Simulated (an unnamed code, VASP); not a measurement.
**Two plane-wave programs on Co**

The input POSCAR:

```
Co
1.0
    0.0000000000      2.3602132806      2.3602132806
    2.3602132806      0.0000000000      2.3602132806
    2.3602132806      2.3602132806      0.0000000000
Co
2
Direct
    0.1250000000      0.1250000000      0.1250000000
    0.8750000000      0.8750000000      0.8750000000
```

Contents of INCAR.step1:

```
PREC = Accurate
ENCUT = 520
ISMEAR = -1
SIGMA = 0.1
LREAL = False
LASPH = True
NELM = 80
NBANDS = 16
GGA = PE
ALGO = Normal
EDIFF = 1E-4
LWAVE = True
LCHARG = False
```

Contents of INCAR.step2:

```
PREC = Accurate
ENCUT = 520
EDIFF = 1E-6
ISMEAR = -1
SIGMA = 0.1
LREAL = False
LASPH = True
NELM = 80
ALGO = Normal
ISIF = 2
LWAVE = False
LCHARG = False
METAGGA = R2SCAN
LMIXTAU = True
NBANDS = 16
ISTART = 1
```

The input KPOINTS:

```
Automatic mesh
0
Gamma
  13 13 13
```

Input for the unnamed code:

```yaml
crystal:
  lattice:
    - [0.0, 2.3602132806, 2.3602132806]
    - [2.3602132806, 0.0, 2.3602132806]
    - [2.3602132806, 2.3602132806, 0.0]
  atoms:
    - { symbol: Co, position: [0.125, 0.125, 0.125] }
    - { symbol: Co, position: [0.875, 0.875, 0.875] }
hamiltonian:
  xc: r2scan
  pseudopotentials:
    kind: paw
    paw:
      Co: "pseudopotentials/Co.paw"
basis:
  ecutwfc: 500
  fft_grid_basis: typed
kpoints:
  mp_grid: { grid: [13, 13, 13], shift: [0, 0, 0] }
magnetization:
  spin_polarized: false
scf:
  occupations: { method: fermi_dirac, width: 0.1 }
  lower_state_search: "off"
output:
  stress: true
```

Alike in both runs: task single point; functional r2SCAN; k mesh 13 × 13 × 13; occupations fermi-dirac, width 0.1 eV; no spin polarisation.

|  | VASP | unnamed code |
| --- | --- | --- |
| version | VASP 6.6.1 | unnamed code |
| potentials or method | VASP PAW PBE potentials, release 64 (Co) | plane waves (500 eV) with PAW, scalar-relativistic |
| plane-wave cutoff (eV) | 520 | 500 |
| valence electrons in the cell | 18 | 34 |

The unnamed code gave:

| Property | Result |
| --- | --- |
| pressure (GPa) | 14.9 |

Which values does VASP return?

Pressure (GPa): 14.0.

VASP's potentials were made for PBE, not for r2SCAN. With one functional, cell and mesh, what is left measures potentials, basis and numerics. VASP's potentials hold 18 valence electrons a cell and the unnamed code's 34, so a difference there can come from the potentials and not from the codes.

Cost of the runs:

|  | unnamed code | VASP |
| --- | --- | --- |
| wall time | 12 s | not given |
| run on | 1 thread | 1 core |
| processor | Intel Xeon Platinum 8259CL (Skylake/Cascade Lake) | AMD EPYC 9R45 (Zen 5) |
| launch command | `dft run input.yaml --threads 1 --pin off --max-ram 3584MiB --backend cpu --events-out ev --progress --plain --runs-dir out` | `mpirun -np 1 vasp_std > vasp.out` |

Each run was timed once on a shared host, so it is rough. A time includes anything else that the run computed. The unnamed code was a development build. These times show the scale of the cost.
